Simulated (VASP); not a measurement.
# K3BaF5 (P-62m) in VASP: single point with PBE

Aim: the single point of K3BaF5 with PBE.

Everything below comes from runs of VASP 6.6.1. Logs are shortened: lines on timing, memory, paths and dates and some standing lists are left out, and cuts for length are marked.

**1. The cell of the first run**

Symmetry: P-62m, No. 189, hexagonal system. The conventional cell has a = 8.038 Å, b = 8.038 Å, c = 3.523 Å, α = 90.00°, β = 90.00°, γ = 120.00°. Within 3.6 Å of K (site symmetry m2m) lie 6 F at 2.70 to 2.92 Å and 2 K at 3.52 Å. Within 3.6 Å of Ba (site symmetry -62m) lie 6 F at 2.55 Å and 2 Ba at 3.52 Å. F (site symmetry m2m) has 2 Ba at 2.55 Å and 2 K at 2.70 Å and 6 F at 3.18 to 3.52 Å within 3.6 Å. Within 3.8 Å of F (site symmetry -6) lie 6 K at 2.92 Å and 5 F at 3.18 to 3.52 Å.

**2. Single point, PBE**

File POSCAR:

```
K3BaF5
1.0
    8.0380053995      0.0000000000      0.0000000000
   -4.0190026998      6.9611168717      0.0000000000
    0.0000000000      0.0000000000      3.5229237243
K Ba F
3 1 5
Direct
    0.4826351646      0.0000000000      0.5000000000
    0.5173648354      0.5173648354      0.5000000000
    0.0000000000      0.4826351646      0.5000000000
    0.0000000000      0.0000000000      0.5000000000
    0.2287410220      0.0000000000      0.0000000000
    0.0000000000      0.2287410220      0.0000000000
    0.6666666667      0.3333333333      0.0000000000
    0.3333333333      0.6666666667      0.0000000000
    0.7712589780      0.7712589780      0.0000000000
```

File INCAR.step1:

```
SYSTEM = K3BaF5
PREC = Accurate
ENCUT = 520
EDIFF = 1E-6
ISMEAR = 0
SIGMA = 0.02
LREAL = .False.
LASPH = .True.
NELM = 100
ALGO = Normal
ISIF = 2
LWAVE = .False.
LCHARG = .True.
GGA = PE
NBANDS = 46
```

File KPOINTS.step1:

```
regular mesh
0
Gamma
  6 6 6
  0 0 0
```

File INCAR.step2:

```
SYSTEM = K3BaF5
PREC = Accurate
ENCUT = 520
EDIFF = 1E-6
ISMEAR = -5
SIGMA = 0.02
LREAL = .False.
LASPH = .True.
NELM = 100
ALGO = Normal
ISIF = 2
LWAVE = .False.
LCHARG = .False.
GGA = PE
LORBIT = 10
NBANDS = 46
NEDOS = 1001
ICHARG = 11
```

File KPOINTS.step2:

```
regular mesh
0
Gamma
  9 9 9
  0 0 0
```

Potentials or basis: VASP PAW PBE potentials, release 64 (K_sv, Ba_sv, F).

Launch:

```console
$ cat potpaw_PBE.64/K_sv/POTCAR potpaw_PBE.64/Ba_sv/POTCAR potpaw_PBE.64/F/POTCAR > POTCAR
$ cp INCAR.step1 INCAR
$ cp KPOINTS.step1 KPOINTS
$ mpirun -np 1 vasp_std > vasp.out
$ cp INCAR.step2 INCAR
$ cp KPOINTS.step2 KPOINTS
$ mpirun -np 1 vasp_std > vasp.out
```

OUTCAR:

```text
SYSTEM = K3BaF5
   PREC = Accurate
   ENCUT = 520
   EDIFF = 1E-6
   ISMEAR = -5
   LREAL = .False.
   LASPH = .True.
   NELM = 100
   ISIF = 2
   GGA = PE
   LORBIT = 10
   ICHARG = 11

 ion  position               nearest neighbor table
   1  0.483  0.000  0.500-   5 2.70   5 2.70   4 3.88   4 4.16
   2  0.517  0.517  0.500-   9 2.70   9 2.70   4 3.88   4 4.16
   3  0.000  0.483  0.500-   6 2.70   6 2.70   4 3.88   4 4.16
   4  0.000  0.000  0.500-   9 2.55   9 2.55   5 2.55   5 2.55   6 2.55   6 2.55   2 3.88   1 3.88
                             3 3.88   2 4.16   1 4.16   3 4.16
   5  0.229  0.000  0.000-   4 2.55   4 2.55   1 2.70   1 2.70
   6  0.000  0.229  0.000-   4 2.55   4 2.55   3 2.70   3 2.70
   7  0.667  0.333  0.000-
   8  0.333  0.667  0.000-
   9  0.771  0.771  0.000-   4 2.55   4 2.55   2 2.70   2 2.70

  LATTYP: Found a hexagonal cell.
 ALAT       =     8.0380053995
 C/A-ratio  =     0.4382833239

  Lattice vectors:

 A1 = (   8.0380053995,   0.0000000000,   0.0000000000)
 A2 = (  -4.0190026998,   6.9611168717,   0.0000000000)
 A3 = (   0.0000000000,   0.0000000000,   3.5229237243)

Analysis of symmetry for initial positions (statically):
=====================================================================
 Subroutine PRICEL returns:
 Original cell was already a primitive cell.

 Routine SETGRP: Setting up the symmetry group for a
 hexagonal supercell.

 Subroutine GETGRP returns: Found 12 space group operations
 (whereof 12 operations were pure point group operations)
 out of a pool of 24 trial point group operations.

The static configuration has the point symmetry D_3h.

Analysis of symmetry for dynamics (positions and initial velocities):
=====================================================================
 Subroutine PRICEL returns:
 Original cell was already a primitive cell.

 Routine SETGRP: Setting up the symmetry group for a
 hexagonal supercell.

 Subroutine GETGRP returns: Found 12 space group operations
 (whereof 12 operations were pure point group operations)
 out of a pool of 24 trial point group operations.

The dynamic configuration has the point symmetry D_3h.

 Subroutine INISYM returns: Found 12 space group operations
 (whereof 12 operations are pure point group operations),
 and found     1 'primitive' translations

----------------------------------------------------------------------------------------

                                     Primitive cell

  volume of cell :     197.1199

  direct lattice vectors                    reciprocal lattice vectors
     8.038005399  0.000000000  0.000000000     0.124408973  0.071827554  0.000000000
    -4.019002700  6.961116872  0.000000000     0.000000000  0.143655109  0.000000000
     0.000000000  0.000000000  3.522923724     0.000000000  0.000000000  0.283855138

  length of vectors
     8.038005399  8.038005400  3.522923724     0.143655109  0.143655109  0.283855138

  position of ions in fractional coordinates (direct lattice)
     0.482635165  0.000000000  0.500000000
     0.517364835  0.517364835  0.500000000
     0.000000000  0.482635165  0.500000000
     0.000000000  0.000000000  0.500000000
     0.228741022  0.000000000  0.000000000
     0.000000000  0.228741022  0.000000000
     0.666666667  0.333333333  0.000000000
     0.333333333  0.666666667  0.000000000
     0.771258978  0.771258978  0.000000000

  ion indices of the primitive-cell ions
   primitive index   ion index
                 1           1
                 2           2
                 3           3
                 4           4
                 5           5
                 6           6
                 7           7
                 8           8
                 9           9

----------------------------------------------------------------------------------------

 KPOINTS: regular mesh

Automatic generation of k-mesh.
 Grid dimensions read from file:
 generate k-points for:    9    9    9

 Generating k-lattice:

  Cartesian coordinates                     Fractional coordinates (reciprocal lattice)
     0.013823219  0.007980839  0.000000000     0.111111111  0.000000000  0.000000000
     0.000000000  0.015961679  0.000000000     0.000000000  0.111111111  0.000000000
     0.000000000  0.000000000  0.031539460     0.000000000  0.000000000  0.111111111

  Length of vectors
     0.015961679  0.015961679  0.031539460

  Shift w.r.t. Gamma in fractional coordinates (k-lattice)
     0.000000000  0.000000000  0.000000000

 TETIRR: Found    699 inequivalent tetrahedra from     4374

 Subroutine IBZKPT returns following result:
 ===========================================

 Found     60 irreducible k-points:

 Following reciprocal coordinates:
            Coordinates               Weight
  0.000000  0.000000  0.000000      1.000000
  0.111111  0.000000  0.000000      6.000000
  0.222222  0.000000  0.000000      6.000000
  0.333333  0.000000  0.000000      6.000000
  0.444444  0.000000  0.000000      6.000000
  0.111111  0.111111  0.000000      6.000000
[... 16 lines left out ...]
  0.333333  0.222222  0.111111     24.000000
  0.333333  0.333333  0.111111      4.000000
 [... further k-points ...]
   k-points           NKPTS =     60   k-points in BZ     NKDIM =     60   number of bands    NBANDS=     46
   number of dos      NEDOS =   1001   number of ions     NIONS =      9
   total plane-waves  NPLWV = 100800
   dimension x,y,z NGX =    60 NGY =   60 NGZ =   28
   dimension x,y,z NGXF=   120 NGYF=  120 NGZF=   56
   ions per type =               3   1   5
   NGX,Y,Z   is equivalent  to a cutoff of  12.41, 12.41, 13.21 a.u.
   NGXF,Y,Z  is equivalent  to a cutoff of  24.82, 24.82, 26.43 a.u.
 SYSTEM =  K3BaF5
   PREC   = accura    normal or accurate (medium, high low for compatibility)
   ISTART =      0    job   : 0-new  1-cont  2-samecut
   ICHARG =     11    charge: 1-file 2-atom 10-const
   ISPIN  =      1    spin polarized calculation?
   LNONCOLLINEAR =      F non collinear calculations
   LSORBIT =      F    spin-orbit coupling
   LASPH  =      T    aspherical Exc in radial PAW
   ENCUT  =  520.0 eV  38.22 Ry    6.18 a.u.  14.95 14.95  6.55*2*pi/ulx,y,z
   NELM   =    100;   NELMIN=  2; NELMDL=  0     # of ELM steps
   EDIFF  = 0.1E-05   stopping-criterion for ELM
   LREAL  =      F    real-space projection
   EDIFFG = 0.1E-04   stopping-criterion for IOM
   NSW    =      0    number of steps for IOM
   IBRION =     -1    ionic relax: 0-MD 1-quasi-New 2-CG
   NFREE  =      0    steps in history (QN), initial steepest desc. (CG)
   ISIF   =      2    stress and relaxation
   ISYM   =      2    0-nonsym 1-usesym 2-fastsym
   POTIM  = 0.5000    time-step for ionic-motion
   TEBEG  =    0.0;   TEEND  =   0.0 temperature during run
   PSTRESS=    0.0 pullay stress
   NELECT =      72.0000    total number of electrons
   NUPDOWN=      -1.0000    fix difference up-down
   EMIN   =  10.00;   EMAX   =-10.00  energy-range for DOS
   EFERMI =   0.00;   METHOD = LEGACY
   ISMEAR =    -5;   SIGMA  =   0.02  broadening in eV -4-tet -1-fermi 0-gaus
   EFERMI_NEDOS =   21; number of points for ismear=-14 and -15
   IALGO  =     38    algorithm
   IMIX   =      4    mixing-type and parameters
     AMIX     =   0.40;   BMIX     =  1.00
     AMIX_MAG =   1.60;   BMIX_MAG =  1.00
  volume/ion in A,a.u.               =      21.90       147.80
  Fermi-wavevector in a.u.,A,eV,Ry     =   1.170242  2.211436 18.632706  1.369465
  Thomas-Fermi vector in A             =   2.306703
   LORBIT       =     10    0 simple, 1 ext, 2 COOP (PROOUT), +10 PAW based schemes
   GGA     = PE    functional components
   LHFCALC =     F    Hartree Fock is set to
   AEXX    =    0.0000 exact exchange contribution
   IVDW    =     0    specifies the selected vdW correction
   LEPSILON=     F    determine dielectric tensor
   LRPA    =     F    only Hartree local field effects (RPA)
 non-spin polarized calculation
 Fermi weights with tetrahedron method with Bloechl corrections
  energy-cutoff  :      520.00
  volume of cell :      197.12
 maximum number of plane-waves:      5337
 NGX is ok and might be reduce to    60

 number of electron      72.0000020 magnetization

 Free energy of the ion-electron system (eV)
  ---------------------------------------------------
  ext. energy  EPLUGINS =         0.00000000
  ---------------------------------------------------
  free energy    TOTEN  =       -40.13354288 eV

  energy without entropy =      -40.13354288  energy(sigma->0) =      -40.13354288

 E-fermi :  -1.7877     XC(G=0):  -7.9452

 val. band max:       -1.7974446092   @ k =   0.0000   0.0000   0.0000
 cond. band min:       2.3490455858   @ k =   0.0000   0.0000   0.0000
 fundamental gap:      4.1464901949
 Fermi energy:        -1.7877330646

 k-point     1 :       0.0000    0.0000    0.0000
  band No.  band energies     occupation
      1     -29.4110      2.00000
      2     -29.3926      2.00000
      3     -29.3924      2.00000
      4     -26.8899      2.00000
      5     -22.4380      2.00000
      6     -22.4380      2.00000
[... 38 lines left out ...]
     45       6.9976      0.00000
     46       7.0918      0.00000
[... 1086 lines left out ...]
      6     -22.4271      2.00000
[... 38 lines left out ...]
     45       6.7924      0.00000
     46       7.0979      0.00000

 [... further k-points ...]

------------------------ aborting loop because EDIFF is reached ----------------------------------------

  FORCE on cell =-STRESS in cart. coord.  units (eV):
  Direction    XX          YY          ZZ          XY          YZ          ZX
  --------------------------------------------------------------------------------------
  -------------------------------------------------------------------------------------
  Total        0.3778073      0.3778073      0.8010527     -0.0000000      0.0000000      0.0000000
  in kB        3.0707925      3.0707925      6.5109024     -0.0000000      0.0000000      0.0000000
  external PRESSURE =       4.2174958 kB  Pullay stress =       0.0000000 kB

 VOLUME and BASIS-vectors are now :
 -----------------------------------------------------------------------------
  energy-cutoff  :      520.00
  volume of cell :      197.12
      direct lattice vectors                 reciprocal lattice vectors
     8.038005399  0.000000000  0.000000000     0.124408973  0.071827554  0.000000000
    -4.019002700  6.961116872  0.000000000     0.000000000  0.143655109  0.000000000
     0.000000000  0.000000000  3.522923724     0.000000000  0.000000000  0.283855138

 POSITION                                       TOTAL-FORCE (eV/Angst)
 -----------------------------------------------------------------------------------
      3.87942      0.00000      1.76146         0.008913     -0.000000      0.000000
      2.07929      3.60144      1.76146        -0.004456     -0.007719     -0.000000
     -1.93971      3.35968      1.76146        -0.004456      0.007719     -0.000000
      0.00000      0.00000      1.76146        -0.000000     -0.000000      0.000000
      1.83862      0.00000      0.00000         0.162446     -0.000000      0.000000
     -0.91931      1.59229      0.00000        -0.081223      0.140682     -0.000000
      4.01900      2.32037      0.00000        -0.000000     -0.000000      0.000000
     -0.00000      4.64074      0.00000        -0.000000     -0.000000      0.000000
      3.09969      5.36882      0.00000        -0.081223     -0.140682      0.000000
 -----------------------------------------------------------------------------------
    total drift:                               -0.000004     -0.000007      0.000000

  FREE ENERGIE OF THE ION-ELECTRON SYSTEM (eV)
  ---------------------------------------------------
  free  energy   TOTEN  =       -40.1335428788 eV

  energy  without entropy=      -40.1335428788  energy(sigma->0) =      -40.13354288

 total charge

# of ion       s       p       d       tot
------------------------------------------
    1        1.954   5.579   0.022   7.555
    2        1.954   5.579   0.022   7.555
    3        1.954   5.579   0.022   7.555
    4        2.007   5.647   0.329   7.983
    5        1.735   4.356   0.000   6.091
    6        1.735   4.356   0.000   6.091
    7        1.730   4.321   0.000   6.050
    8        1.730   4.321   0.000   6.050
    9        1.735   4.356   0.000   6.091
--------------------------------------------------
tot         16.534  44.094   0.394  61.022
```

It took 6.2 min on 1 thread of Intel Xeon 8481C, shared host; peak memory 0.6 GiB.

What came out:

```
Valence electrons inside the program's atomic spheres : K 7.55; Ba 7.98; F 6.09, 6.05 (each value once)
```

Levels at points of the mesh, in eV from the valence-band top:
| k point | band 34 | band 35 | band 36 | band 37 | band 38 | band 39 |
| --- | --- | --- | --- | --- | --- | --- |
| (0.00, 0.00, 0.00) | -0.22 | -0.10 | 0.00 | 4.15 | 5.95 | 5.95 |

Caveat: spin-orbit coupling is left out, which moves the levels of the heavy elements.
